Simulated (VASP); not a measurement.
# B16CN16O in VASP: further runs, part 3 of 3

VASP 6.6.1. Earlier steps stand in the parts before.

## (4) Single point, LDA

The input, INCAR:

```
SYSTEM = B16CN16O
PREC = Accurate
ENCUT = 520
EDIFF = 1E-6
ISMEAR = -1
SIGMA = 0.05
LREAL = Auto
LASPH = .TRUE.
NELM = 120
ALGO = Normal
ISIF = 2
LWAVE = .FALSE.
LCHARG = .TRUE.
LELF = .TRUE.
LVHAR = .TRUE.
NBANDS = 92
GGA_COMPAT = .FALSE.
NELMDL = -8
```

The input, KPOINTS:

```
Automatic mesh
0
G
  1 1 1
  0 0 0
```

The input, POSCAR:

```
B16CN16O
1.0
   10.0400000000      0.0000000000      0.0000000000
   -5.0200000000      8.6948950000      0.0000000000
    0.0000000000      0.0000000000     12.0000000000
B N C O
16 16 1 1
Direct
   -0.0049776328      0.0004632603      0.0790303333
   -0.0049483840      0.2504566185      0.0790301667
   -0.0049585394      0.5004490566      0.0790058333
   -0.0049878170      0.7504556409      0.0790059167
    0.2449655483      0.0004320926      0.0785845833
    0.2450040948      0.2504571936      0.0786488333
    0.2450575355      0.5004511268      0.0788124167
    0.2450190178      0.7504260834      0.0787481667
    0.4950369458      0.0003760827      0.0784224167
    0.4949676309      0.2504414372      0.0784395833
    0.4949582066      0.5004737838      0.0787987500
    0.4950275502      0.7504084868      0.0787815833
    0.7450533337      0.0004475040      0.0789999167
    0.7450652322      0.2504398270      0.0788940000
    0.7450342447      0.5004736687      0.0790090833
    0.7450222753      0.7504814032      0.0791149167
    0.1616973008      0.0837836455      0.0788425000
    0.1617041230      0.3337849393      0.0788965000
    0.1616899816      0.5837825529      0.0788766667
    0.1616831306      0.8337812015      0.0788226667
    0.4116934408      0.0837356863      0.0781888333
    0.4116874191      0.3337600972      0.0781010833
    0.4116925234      0.5837981942      0.0785121667
    0.4116985163      0.8337737258      0.0786000000
    0.6616815464      0.0837885909      0.0787920833
    0.6616628772      0.3337661927      0.0788920000
    0.6616847363      0.5837696717      0.0790750000
    0.6617033346      0.8337921274      0.0789750000
    0.9116986708      0.0837899710      0.0790394167
    0.9116901089      0.3337824091      0.0790179167
    0.9116778167      0.5837771474      0.0790589167
    0.9116863919      0.8337845368      0.0790804167
    0.5124179722      0.3252235938      0.3140850000
    0.5585918070      0.2489184746      0.3421495833
```

Potentials or basis: VASP PAW LDA potentials, release 64 (B, N, C, O).

Started as:

```console
> cat potpaw_LDA.64/B/POTCAR potpaw_LDA.64/N/POTCAR potpaw_LDA.64/C/POTCAR potpaw_LDA.64/O/POTCAR > POTCAR
> mpirun -np 1 vasp_gam > vasp.out
```

OUTCAR:

```text
SYSTEM = B16CN16O
   PREC = Accurate
   ENCUT = 520
   EDIFF = 1E-6
   ISMEAR = -1
   LREAL = Auto
   LASPH = .TRUE.
   NELM = 120
   ISIF = 2
   NELMDL = -8

 ion  position               nearest neighbor table
   1  0.995  0.000  0.079-  29 1.45  17 1.45  32 1.45
   2  0.995  0.250  0.079-  18 1.45  29 1.45  30 1.45
   3  0.995  0.500  0.079-  19 1.45  30 1.45  31 1.45
   4  0.995  0.750  0.079-  32 1.45  20 1.45  31 1.45
   5  0.245  0.000  0.079-  17 1.45  20 1.45  21 1.45
   6  0.245  0.250  0.079-  18 1.45  17 1.45  22 1.45
[... 24 lines left out ...]
  31  0.912  0.584  0.079-  15 1.45   4 1.45   3 1.45
  32  0.912  0.834  0.079-   4 1.45  16 1.45   1 1.45
  33  0.512  0.325  0.314-  34 1.13
  34  0.559  0.249  0.342-  33 1.13

  LATTYP: Found a hexagonal cell.
 ALAT       =    10.0400000000
 C/A-ratio  =     1.1952191235

  Lattice vectors:

 A1 = (  10.0400000000,   0.0000000000,   0.0000000000)
 A2 = (  -5.0200000000,   8.6948950000,   0.0000000000)
 A3 = (   0.0000000000,   0.0000000000,  12.0000000000)

Analysis of symmetry for initial positions (statically):
=====================================================================
 Subroutine PRICEL returns:
 Original cell was already a primitive cell.

 Routine SETGRP: Setting up the symmetry group for a
 hexagonal supercell.

 Subroutine GETGRP returns: Found  1 space group operations
 (whereof  1 operations were pure point group operations)
 out of a pool of 24 trial point group operations.

The static configuration has the point symmetry C_1 .

Analysis of symmetry for dynamics (positions and initial velocities):
=====================================================================
 Subroutine PRICEL returns:
 Original cell was already a primitive cell.

 Routine SETGRP: Setting up the symmetry group for a
 hexagonal supercell.

 Subroutine GETGRP returns: Found  1 space group operations
 (whereof  1 operations were pure point group operations)
 out of a pool of 24 trial point group operations.

The dynamic configuration has the point symmetry C_1 .

 Subroutine INISYM returns: Found  1 space group operations
 (whereof  1 operations are pure point group operations),
 and found     1 'primitive' translations

----------------------------------------------------------------------------------------

                                     Primitive cell

  volume of cell :    1047.5609

  direct lattice vectors                    reciprocal lattice vectors
    10.040000000  0.000000000  0.000000000     0.099601594  0.057505007  0.000000000
    -5.020000000  8.694895000  0.000000000     0.000000000  0.115010014  0.000000000
     0.000000000  0.000000000 12.000000000     0.000000000  0.000000000  0.083333333

  length of vectors
    10.040000000 10.039999953 12.000000000     0.115010014  0.115010014  0.083333333

  position of ions in fractional coordinates (direct lattice)
     0.995022367  0.000463260  0.079030333
     0.995051616  0.250456619  0.079030167
     0.995041461  0.500449057  0.079005833
     0.995012183  0.750455641  0.079005917
     0.244965548  0.000432093  0.078584583
     0.245004095  0.250457194  0.078648833
[... 26 lines left out ...]
     0.512417972  0.325223594  0.314085000
     0.558591807  0.248918475  0.342149583

  ion indices of the primitive-cell ions
   primitive index   ion index
                 1           1
                 2           2
                 3           3
                 4           4
                 5           5
                 6           6
[... 26 lines left out ...]
                33          33
                34          34

----------------------------------------------------------------------------------------

 KPOINTS: Automatic mesh

Automatic generation of k-mesh.
 Grid dimensions read from file:
 generate k-points for:    1    1    1

 Generating k-lattice:

  Cartesian coordinates                     Fractional coordinates (reciprocal lattice)
     0.099601594  0.057505007  0.000000000     1.000000000  0.000000000  0.000000000
     0.000000000  0.115010014  0.000000000     0.000000000  1.000000000  0.000000000
     0.000000000  0.000000000  0.083333333     0.000000000  0.000000000  1.000000000

  Length of vectors
     0.115010014  0.115010014  0.083333333

  Shift w.r.t. Gamma in fractional coordinates (k-lattice)
     0.000000000  0.000000000  0.000000000

 Subroutine IBZKPT returns following result:
 ===========================================

 Found      1 irreducible k-points:

 Following reciprocal coordinates:
            Coordinates               Weight
  0.000000  0.000000  0.000000      1.000000
   k-points           NKPTS =      1   k-points in BZ     NKDIM =      1   number of bands    NBANDS=     92
   number of dos      NEDOS =    301   number of ions     NIONS =     34
   total plane-waves  NPLWV = 576000
   dimension x,y,z NGX =    80 NGY =   80 NGZ =   90
   dimension x,y,z NGXF=   160 NGYF=  160 NGZF=  180
   ions per type =              16  16   1   1
   NGX,Y,Z   is equivalent  to a cutoff of  13.25, 13.25, 12.47 a.u.
   NGXF,Y,Z  is equivalent  to a cutoff of  26.49, 26.49, 24.94 a.u.
 SYSTEM =  B16CN16O
   PREC   = accura    normal or accurate (medium, high low for compatibility)
   ISTART =      0    job   : 0-new  1-cont  2-samecut
   ICHARG =      2    charge: 1-file 2-atom 10-const
   ISPIN  =      1    spin polarized calculation?
   LNONCOLLINEAR =      F non collinear calculations
   LSORBIT =      F    spin-orbit coupling
   LASPH  =      T    aspherical Exc in radial PAW
   ENCUT  =  520.0 eV  38.22 Ry    6.18 a.u.  18.67 18.67 22.31*2*pi/ulx,y,z
   NELM   =    120;   NELMIN=  2; NELMDL= -8     # of ELM steps
   EDIFF  = 0.1E-05   stopping-criterion for ELM
   LREAL  =      T    real-space projection
   EDIFFG = 0.1E-04   stopping-criterion for IOM
   NSW    =      0    number of steps for IOM
   IBRION =     -1    ionic relax: 0-MD 1-quasi-New 2-CG
   NFREE  =      0    steps in history (QN), initial steepest desc. (CG)
   ISIF   =      2    stress and relaxation
   ISYM   =      2    0-nonsym 1-usesym 2-fastsym
   POTIM  = 0.5000    time-step for ionic-motion
   TEBEG  =    0.0;   TEEND  =   0.0 temperature during run
   PSTRESS=    0.0 pullay stress
   NELECT =     138.0000    total number of electrons
   NUPDOWN=      -1.0000    fix difference up-down
   EMIN   =  10.00;   EMAX   =-10.00  energy-range for DOS
   EFERMI =   0.00;   METHOD = LEGACY
   ISMEAR =    -1;   SIGMA  =   0.05  broadening in eV -4-tet -1-fermi 0-gaus
   EFERMI_NEDOS =   21; number of points for ismear=-14 and -15
   IALGO  =     38    algorithm
   IMIX   =      4    mixing-type and parameters
     AMIX     =   0.40;   BMIX     =  1.00
     AMIX_MAG =   1.60;   BMIX_MAG =  1.00
  volume/ion in A,a.u.               =      30.81       207.92
  Fermi-wavevector in a.u.,A,eV,Ry     =   0.832993  1.574129  9.440778  0.693878
  Thomas-Fermi vector in A             =   1.946142
   LORBIT       =      0    0 simple, 1 ext, 2 COOP (PROOUT), +10 PAW based schemes
   GGA     = CA    functional components
   LHFCALC =     F    Hartree Fock is set to
   AEXX    =    0.0000 exact exchange contribution
   IVDW    =     0    specifies the selected vdW correction
   LEPSILON=     F    determine dielectric tensor
   LRPA    =     F    only Hartree local field effects (RPA)
 non-spin polarized calculation
  energy-cutoff  :      520.00
  volume of cell :     1047.56
 maximum number of plane-waves:     14138
 NGX is ok and might be reduce to    80
   NGX = 37   NGY = 37   NGZ = 45

 number of electron     138.0000015 magnetization

 Free energy of the ion-electron system (eV)
  ---------------------------------------------------
  ext. energy  EPLUGINS =         0.00000000
  ---------------------------------------------------
  free energy    TOTEN  =      -323.04820738 eV

  energy without entropy =     -323.04820738  energy(sigma->0) =     -323.04820738

 E-fermi :  -3.3555     XC(G=0):  -3.8885

 val. band max:       -4.5995542954   @ k =   0.0000   0.0000   0.0000
 cond. band min:       0.1179279842   @ k =   0.0000   0.0000   0.0000
 fundamental gap:      4.7174822796
 Fermi energy:        -3.3555300026

 k-point     1 :       0.0000    0.0000    0.0000
  band No.  band energies     occupation
      1     -26.9577      2.00000
      2     -21.1052      2.00000
      3     -19.9665      2.00000
      4     -19.9601      2.00000
      5     -19.9561      2.00000
      6     -19.9537      2.00000
[... 73 lines left out ...]
     80       1.9232      0.00000
     81       1.9511      0.00000
 [bands above 81 left out]

------------------------ aborting loop because EDIFF is reached ----------------------------------------

  FORCE on cell =-STRESS in cart. coord.  units (eV):
  Direction    XX          YY          ZZ          XY          YZ          ZX
  --------------------------------------------------------------------------------------
  -------------------------------------------------------------------------------------
  Total      -15.9419474    -16.2665439      0.1297182     -0.5450379     -0.1834387      0.3603945
  in kB      -24.3821868    -24.8786364      0.1983957     -0.8336005     -0.2805577      0.5512003
  external PRESSURE =     -16.3541425 kB  Pullay stress =       0.0000000 kB

 VOLUME and BASIS-vectors are now :
 -----------------------------------------------------------------------------
  energy-cutoff  :      520.00
  volume of cell :     1047.56
      direct lattice vectors                 reciprocal lattice vectors
    10.040000000  0.000000000  0.000000000     0.099601594  0.057505007  0.000000000
    -5.020000000  8.694895000  0.000000000     0.000000000  0.115010014  0.000000000
     0.000000000  0.000000000 12.000000000     0.000000000  0.000000000  0.083333333

 POSITION                                       TOTAL-FORCE (eV/Angst)
 -----------------------------------------------------------------------------------
      9.98770      0.00403      0.94836        -0.001675     -0.008781      0.001185
      8.73303      2.17769      0.94836         0.002915      0.001761     -0.000220
      7.47796      4.35135      0.94807         0.000455      0.001971      0.000405
      6.22264      6.52513      0.94807         0.001574     -0.000581      0.001258
      2.45729      0.00376      0.94301         0.015953     -0.009055     -0.000884
      1.20255      2.17770      0.94379         0.014434      0.012728     -0.006495
[... 26 lines left out ...]
      3.51205      2.82778      3.76902        -0.802685      0.706837     -0.237693
      4.35869      2.16432      4.10579         0.831308     -0.691801      0.356830
 -----------------------------------------------------------------------------------
    total drift:                                0.003678     -0.026639     -0.000605

  FREE ENERGIE OF THE ION-ELECTRON SYSTEM (eV)
  ---------------------------------------------------
  free  energy   TOTEN  =      -323.0482073814 eV

  energy  without entropy=     -323.0482073813  energy(sigma->0) =     -323.04820738
```

Run time: 5.4 min. Hardware: 1 thread of Intel Xeon 8481C, shared host; peak memory 0.75 GiB.

What came out:

```yaml
Free_energy: -323.0482 eV
Largest_force: 1.139 eV/Å
Band_gap_on_the_k_mesh: 4.72 eV
```

Forces in eV/Å, atoms in the order of the input:
```
B   -0.002 -0.009  0.001
B    0.003  0.002  0.000
B    0.000  0.002  0.000
B    0.002 -0.001  0.001
B    0.016 -0.009 -0.001
B    0.014  0.013 -0.006
B   -0.003  0.000 -0.002
B    0.004  0.006  0.000
B   -0.004  0.005  0.031
B   -0.011 -0.011 -0.119
B    0.027 -0.012  0.007
B   -0.004  0.007 -0.006
B   -0.007 -0.005 -0.002
B    0.001 -0.013  0.009
B   -0.014  0.011  0.000
B    0.003 -0.008  0.003
N   -0.005  0.005  0.007
N   -0.005 -0.004 -0.002
N    0.001 -0.004  0.000
N   -0.004  0.000 -0.004
N   -0.017  0.030  0.035
N   -0.022 -0.019 -0.076
N    0.003 -0.006  0.022
N    0.000 -0.006 -0.004
N    0.009  0.008 -0.004
N   -0.003  0.006 -0.018
N   -0.014 -0.011  0.007
N   -0.002  0.002  0.000
N    0.002  0.003  0.001
N   -0.002  0.000  0.000
N    0.004 -0.001  0.002
N    0.001  0.005 -0.001
C   -0.803  0.707 -0.238
O    0.831 -0.692  0.357
```

Caveat: the k points lie up to 0.72 Å⁻¹ apart; there is no dipole correction, which matters where the two faces differ.

## (5) Summary

```tsv
cell	gap on the mesh (eV)	largest force (eV/Å)
as given, atomic positions A	4.66	1.15
as given, atomic positions B	4.76	1.16
as given, atomic positions C	4.72	1.14
```

Alike in all rows: task single point; level LDA; potentials or basis VASP PAW LDA potentials, release 64 (B, N, C, O); no spin polarisation; k mesh 1 × 1 × 1; cutoff (eV) 520; smearing fermi-dirac 0.05 eV.

Caveats: all runs use coarse meshes; there is no dipole correction, which matters where the two faces differ.

Total energies depend on the potentials used, so only differences within one code and one set of settings carry meaning.
